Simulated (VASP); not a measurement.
Runs of VASP 6.6.1 on Gd. The structure is that of space group Im-3m (No. 229), or close to it. The cells are those of the table. This isn't the form of Gd at room conditions, which is hcp.

| task | cell | cutoff (eV) | gap on the mesh (eV) | pressure (GPa) | moment (μB) |
| --- | --- | --- | --- | --- | --- |
| relaxation of cell and atoms | relaxed from a = 3.507 Å, angles 109.5°, 1 atom | 600 | none | 0.0 | 7.58 |
| relaxation of cell and atoms | relaxed to 5 GPa from a = 3.507 Å, angles 109.5°, 1 atom | 600 | none | 4.9 | 7.56 |
| single point | a = 2.977 Å, angles 109.5°, 1 atom | 520 | none | (a) | 7.51 |
| single point | a = 3.424 Å, angles 109.5°, 1 atom | 520 | none | 0.0 | 7.58 |
| single point | a = 3.072 Å, angles 109.5°, 1 atom | 520 | none | 20.3 | 7.48 |
| single point | a = 3.200 Å, angles 109.5°, 1 atom | 520 | none | (b) | 7.48 |
| single point | a = 3.300 Å, angles 109.5°, 1 atom | 520 | none | 5.1 | 7.56 |

Alike in all rows: level PBEsol; potentials or basis VASP PAW PBE potentials, release 64 (Gd); spin collinear, ferromagnetic start; k mesh 9 × 9 × 9; smearing fermi-dirac 0.05 eV.

**Question.** Fill in the values left out.

**Answer.** (a) 30.5; (b) 9.9.

Caveats: the PAW data sets were made with another functional, which shifts forces and pressure a little; spin-orbit coupling is left out, which moves the levels of the heavy elements; semilocal functionals describe open f shells poorly, which spoils levels, moments and volumes; the cell stands under pressure (at least some runs); the cell is relaxed towards a set pressure, so the run minimises the enthalpy, not the energy (at least some runs).

A k mesh can miss the band edges, and the runs leave out spin-orbit coupling on Gd.

A gap of «none» marks levels without a gap at the run's occupations.

Wall time of the runs: PBEsol single point (5 runs), 23 to 48 s each; PBEsol cell relaxation (2 runs), 2.3 to 3.2 min each. They ran on one MPI rank of Intel Xeon 6975P-C (Granite Rapids). Launch command: `mpirun -np 1 vasp_std > vasp.out`. Each time covers all that its run computed. The hosts were shared, so the times are rough.
